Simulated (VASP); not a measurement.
# WC3 (Pm-3n) in VASP: single point with PBE

Aim: the single point of WC3 with PBE.

All numbers are computed with VASP 6.6.1; they aren't measurements. Logs are shortened: lines on timing, memory, paths and dates and some standing lists are left out, and cuts for length are marked.

## (1) The cell of the first run

Symmetry: Pm-3n, No. 223, cubic system. The conventional cell has a = 4.072 Å, b = 4.072 Å, c = 4.072 Å, α = 90.00°, β = 90.00°, γ = 90.00°. W (site symmetry m-3) has 12 C at 2.28 Å within 3.0 Å. Within 2.7 Å of C (site symmetry -4m2) lie 10 C at 2.04 to 2.49 Å and 4 W at 2.28 Å.

## (2) Single point, PBE

Input file INCAR:

```
ALGO = Normal
EDIFF = 1E-6
ENCUT = 600
GGA = PE
GGA_COMPAT = F
ISIF = 2
ISMEAR = 0
LASPH = T
LCHARG = F
LREAL = F
LWAVE = F
NBANDS = 36
NELM = 120
PREC = Accurate
SIGMA = 0.1
```

Input file KPOINTS:

```
k-points
0
Gamma
  4 4 4
```

Input file POSCAR:

```
WC3
1.0
    4.0722620084      0.0000000000      0.0000000000
    0.0000000000      4.0722620084      0.0000000000
    0.0000000000      0.0000000000      4.0722620084
W C
2 6
Direct
    0.0000000000      0.0000000000      0.0000000000
    0.5000000000      0.5000000000      0.5000000000
    0.0000000000      0.5000000000      0.2500000000
    0.0000000000      0.5000000000      0.7500000000
    0.2500000000      0.0000000000      0.5000000000
    0.7500000000      0.0000000000      0.5000000000
    0.5000000000      0.7500000000      0.0000000000
    0.5000000000      0.2500000000      0.0000000000
```

Potentials or basis: VASP PAW PBE potentials, release 64 (W_sv, C).

On the command line:

```sh
cat potpaw_PBE.64/W_sv/POTCAR potpaw_PBE.64/C/POTCAR > POTCAR
mpirun -np 1 vasp_std > vasp.out
```

OUTCAR:

```text
EDIFF = 1E-6
   ENCUT = 600
   GGA = PE
   ISIF = 2
   ISMEAR = 0
   LASPH = T
   LREAL = F
   NELM = 120
   PREC = Accurate

 ion  position               nearest neighbor table
   1  0.000  0.000  0.000-   3 2.28   4 2.28   5 2.28   6 2.28   7 2.28   8 2.28   5 2.28   6 2.28
                             3 2.28   4 2.28   7 2.28   8 2.28
   2  0.500  0.500  0.500-   3 2.28   4 2.28   5 2.28   6 2.28   7 2.28   8 2.28   7 2.28   8 2.28
                             5 2.28   6 2.28   3 2.28   4 2.28
   3  0.000  0.500  0.250-   4 2.04   4 2.04   1 2.28   2 2.28   1 2.28   2 2.28
   4  0.000  0.500  0.750-   3 2.04   3 2.04   1 2.28   2 2.28   1 2.28   2 2.28
   5  0.250  0.000  0.500-   6 2.04   6 2.04   1 2.28   1 2.28   2 2.28   2 2.28
   6  0.750  0.000  0.500-   5 2.04   5 2.04   1 2.28   1 2.28   2 2.28   2 2.28
   7  0.500  0.750  0.000-   8 2.04   8 2.04   1 2.28   2 2.28   2 2.28   1 2.28
   8  0.500  0.250  0.000-   7 2.04   7 2.04   1 2.28   2 2.28   2 2.28   1 2.28

  LATTYP: Found a simple cubic cell.
 ALAT       =     4.0722620084

  Lattice vectors:

 A1 = (   4.0722620084,   0.0000000000,   0.0000000000)
 A2 = (   0.0000000000,   4.0722620084,   0.0000000000)
 A3 = (   0.0000000000,   0.0000000000,   4.0722620084)

Analysis of symmetry for initial positions (statically):
=====================================================================
 Subroutine PRICEL returns:
 Original cell was already a primitive cell.

 Routine SETGRP: Setting up the symmetry group for a
 simple cubic supercell.

 Subroutine GETGRP returns: Found 48 space group operations
 (whereof 24 operations were pure point group operations)
 out of a pool of 48 trial point group operations.

The static configuration has the point symmetry T_h .
 The point group associated with its full space group is O_h .

Analysis of symmetry for dynamics (positions and initial velocities):
=====================================================================
 Subroutine PRICEL returns:
 Original cell was already a primitive cell.

 Routine SETGRP: Setting up the symmetry group for a
 simple cubic supercell.

 Subroutine GETGRP returns: Found 48 space group operations
 (whereof 24 operations were pure point group operations)
 out of a pool of 48 trial point group operations.

The dynamic configuration has the point symmetry T_h .
 The point group associated with its full space group is O_h .

 Subroutine INISYM returns: Found 48 space group operations
 (whereof 24 operations are pure point group operations),
 and found     1 'primitive' translations

----------------------------------------------------------------------------------------

                                     Primitive cell

  volume of cell :      67.5316

  direct lattice vectors                    reciprocal lattice vectors
     4.072262008  0.000000000  0.000000000     0.245563767  0.000000000  0.000000000
     0.000000000  4.072262008  0.000000000     0.000000000  0.245563767  0.000000000
     0.000000000  0.000000000  4.072262008     0.000000000  0.000000000  0.245563767

  length of vectors
     4.072262008  4.072262008  4.072262008     0.245563767  0.245563767  0.245563767

  position of ions in fractional coordinates (direct lattice)
     0.000000000  0.000000000  0.000000000
     0.500000000  0.500000000  0.500000000
     0.000000000  0.500000000  0.250000000
     0.000000000  0.500000000  0.750000000
     0.250000000  0.000000000  0.500000000
     0.750000000  0.000000000  0.500000000
     0.500000000  0.750000000  0.000000000
     0.500000000  0.250000000  0.000000000

  ion indices of the primitive-cell ions
   primitive index   ion index
                 1           1
                 2           2
                 3           3
                 4           4
                 5           5
                 6           6
                 7           7
                 8           8

----------------------------------------------------------------------------------------

 KPOINTS: k-points

Automatic generation of k-mesh.
 Grid dimensions read from file:
 generate k-points for:    4    4    4

 Generating k-lattice:

  Cartesian coordinates                     Fractional coordinates (reciprocal lattice)
     0.061390942  0.000000000  0.000000000     0.250000000  0.000000000  0.000000000
     0.000000000  0.061390942  0.000000000     0.000000000  0.250000000  0.000000000
     0.000000000  0.000000000  0.061390942     0.000000000  0.000000000  0.250000000

  Length of vectors
     0.061390942  0.061390942  0.061390942

  Shift w.r.t. Gamma in fractional coordinates (k-lattice)
     0.000000000  0.000000000  0.000000000

 Subroutine IBZKPT returns following result:
 ===========================================

 Found     10 irreducible k-points:

 Following reciprocal coordinates:
            Coordinates               Weight
  0.000000  0.000000  0.000000      1.000000
  0.250000  0.000000  0.000000      6.000000
  0.500000  0.000000  0.000000      3.000000
  0.250000  0.250000  0.000000     12.000000
  0.500000  0.250000  0.000000     12.000000
  0.500000  0.500000  0.000000      3.000000
  0.250000  0.250000  0.250000      8.000000
  0.500000  0.250000  0.250000     12.000000
  0.500000  0.500000  0.250000      6.000000
  0.500000  0.500000  0.500000      1.000000
   k-points           NKPTS =     10   k-points in BZ     NKDIM =     10   number of bands    NBANDS=     36
   number of dos      NEDOS =    301   number of ions     NIONS =      8
   total plane-waves  NPLWV =  46656
   dimension x,y,z NGX =    36 NGY =   36 NGZ =   36
   dimension x,y,z NGXF=    72 NGYF=   72 NGZF=   72
   ions per type =               2   6
   NGX,Y,Z   is equivalent  to a cutoff of  14.70, 14.70, 14.70 a.u.
   NGXF,Y,Z  is equivalent  to a cutoff of  29.39, 29.39, 29.39 a.u.
 SYSTEM =  unknown system
   PREC   = accura    normal or accurate (medium, high low for compatibility)
   ISTART =      0    job   : 0-new  1-cont  2-samecut
   ICHARG =      2    charge: 1-file 2-atom 10-const
   ISPIN  =      1    spin polarized calculation?
   LNONCOLLINEAR =      F non collinear calculations
   LSORBIT =      F    spin-orbit coupling
   LASPH  =      T    aspherical Exc in radial PAW
   ENCUT  =  600.0 eV  44.10 Ry    6.64 a.u.   8.13  8.13  8.13*2*pi/ulx,y,z
   NELM   =    120;   NELMIN=  2; NELMDL= -5     # of ELM steps
   EDIFF  = 0.1E-05   stopping-criterion for ELM
   LREAL  =      F    real-space projection
   EDIFFG = 0.1E-04   stopping-criterion for IOM
   NSW    =      0    number of steps for IOM
   IBRION =     -1    ionic relax: 0-MD 1-quasi-New 2-CG
   NFREE  =      0    steps in history (QN), initial steepest desc. (CG)
   ISIF   =      2    stress and relaxation
   ISYM   =      2    0-nonsym 1-usesym 2-fastsym
   POTIM  = 0.5000    time-step for ionic-motion
   TEBEG  =    0.0;   TEEND  =   0.0 temperature during run
   PSTRESS=    0.0 pullay stress
   NELECT =      52.0000    total number of electrons
   NUPDOWN=      -1.0000    fix difference up-down
   EMIN   =  10.00;   EMAX   =-10.00  energy-range for DOS
   EFERMI =   0.00;   METHOD = LEGACY
   ISMEAR =     0;   SIGMA  =   0.10  broadening in eV -4-tet -1-fermi 0-gaus
   EFERMI_NEDOS =   21; number of points for ismear=-14 and -15
   IALGO  =     38    algorithm
   IMIX   =      4    mixing-type and parameters
     AMIX     =   0.40;   BMIX     =  1.00
     AMIX_MAG =   1.60;   BMIX_MAG =  1.00
  volume/ion in A,a.u.               =       8.44        56.97
  Fermi-wavevector in a.u.,A,eV,Ry     =   1.500515  2.835561 30.634118  2.251544
  Thomas-Fermi vector in A             =   2.612005
   LORBIT       =      0    0 simple, 1 ext, 2 COOP (PROOUT), +10 PAW based schemes
   GGA     = PE    functional components
   LHFCALC =     F    Hartree Fock is set to
   AEXX    =    0.0000 exact exchange contribution
   IVDW    =     0    specifies the selected vdW correction
   LEPSILON=     F    determine dielectric tensor
   LRPA    =     F    only Hartree local field effects (RPA)
 non-spin polarized calculation
 Gauss-broadening in eV      SIGMA  =   0.10
  energy-cutoff  :      600.00
  volume of cell :       67.53
 maximum number of plane-waves:      2301
 NGX is ok and might be reduce to    36

 number of electron      51.9999999 magnetization

 Free energy of the ion-electron system (eV)
  ---------------------------------------------------
  ext. energy  EPLUGINS =         0.00000000
  ---------------------------------------------------
  free energy    TOTEN  =       -64.59573788 eV

  energy without entropy =      -64.58071701  energy(sigma->0) =      -64.58822744

 E-fermi :  10.1089     XC(G=0): -13.5938

 val. band max:       10.0149290501   @ k =   0.5000   0.5000   0.2500
 cond. band min:      10.1227082574   @ k =   0.5000   0.2500   0.0000
 fundamental gap:      0.1077792073
 Fermi energy:        10.1088504976

 k-point     1 :       0.0000    0.0000    0.0000
  band No.  band energies     occupation
      1     -63.9609      2.00000
      2     -63.9528      2.00000
      3     -28.2776      2.00000
      4     -28.2776      2.00000
      5     -28.2776      2.00000
      6     -28.1750      2.00000
[... 28 lines left out ...]
     35      17.2129      0.00000
     36      17.2138      0.00000

 k-point     2 :       0.2500    0.0000    0.0000
  band No.  band energies     occupation
      1     -63.9597      2.00000
      2     -63.9539      2.00000
      3     -28.2751      2.00000
      4     -28.2620      2.00000
      5     -28.2620      2.00000
      6     -28.2028      2.00000
[... 28 lines left out ...]
     35      15.7915      0.00000
     36      16.7070      0.00000
[... 271 lines left out ...]
     35      15.4804      0.00000
     36      15.4804      0.00000

 k-point    10 :       0.5000    0.5000    0.5000
  band No.  band energies     occupation
      1     -63.9562      2.00000
      2     -63.9562      2.00000
      3     -28.2482      2.00000
      4     -28.2482      2.00000
      5     -28.2482      2.00000
      6     -28.2482      2.00000
[... 28 lines left out ...]
     35      15.6674      0.00000
     36      15.6674      0.00000

------------------------ aborting loop because EDIFF is reached ----------------------------------------

  FORCE on cell =-STRESS in cart. coord.  units (eV):
  Direction    XX          YY          ZZ          XY          YZ          ZX
  --------------------------------------------------------------------------------------
  -------------------------------------------------------------------------------------
  Total        0.1620040      0.1620040      0.1620040      0.0000000     -0.0000000      0.0000000
  in kB        3.8435207      3.8435207      3.8435207      0.0000000     -0.0000000      0.0000000
  external PRESSURE =       3.8435207 kB  Pullay stress =       0.0000000 kB

 VOLUME and BASIS-vectors are now :
 -----------------------------------------------------------------------------
  energy-cutoff  :      600.00
  volume of cell :       67.53
      direct lattice vectors                 reciprocal lattice vectors
     4.072262008  0.000000000  0.000000000     0.245563767  0.000000000  0.000000000
     0.000000000  4.072262008  0.000000000     0.000000000  0.245563767  0.000000000
     0.000000000  0.000000000  4.072262008     0.000000000  0.000000000  0.245563767

 POSITION                                       TOTAL-FORCE (eV/Angst)
 -----------------------------------------------------------------------------------
      0.00000      0.00000      0.00000        -0.000000      0.000000     -0.000000
      2.03613      2.03613      2.03613        -0.000000      0.000000     -0.000000
      0.00000      2.03613      1.01807        -0.000000      0.000000     -0.000000
      0.00000      2.03613      3.05420         0.000000     -0.000000      0.000000
      1.01807      0.00000      2.03613         0.000000     -0.000000      0.000000
      3.05420      0.00000      2.03613        -0.000000      0.000000     -0.000000
      2.03613      3.05420      0.00000        -0.000000      0.000000      0.000000
      2.03613      1.01807      0.00000         0.000000     -0.000000     -0.000000
 -----------------------------------------------------------------------------------
    total drift:                                0.000000      0.000000      0.000000

  FREE ENERGIE OF THE ION-ELECTRON SYSTEM (eV)
  ---------------------------------------------------
  free  energy   TOTEN  =       -64.5957378767 eV

  energy  without entropy=      -64.5807170057  energy(sigma->0) =      -64.58822744
```

It took 28 s on 1 thread of Intel Xeon (Emerald Rapids), shared host; peak memory 0.21 GiB.

Results:

```
Free energy            : -64.5957 eV
Pressure               : 0.4 GPa
Band gap on the k mesh : zero (bands 26 and 27 overlap by 1.05 eV)
```

Caveat: the k points lie up to 0.39 Å⁻¹ apart, too coarse for converged energies and pressures of a metal; spin-orbit coupling is left out, which moves the levels of the heavy elements.

The gap in the log of VASP goes by the Fermi energy; the results here count the filled bands.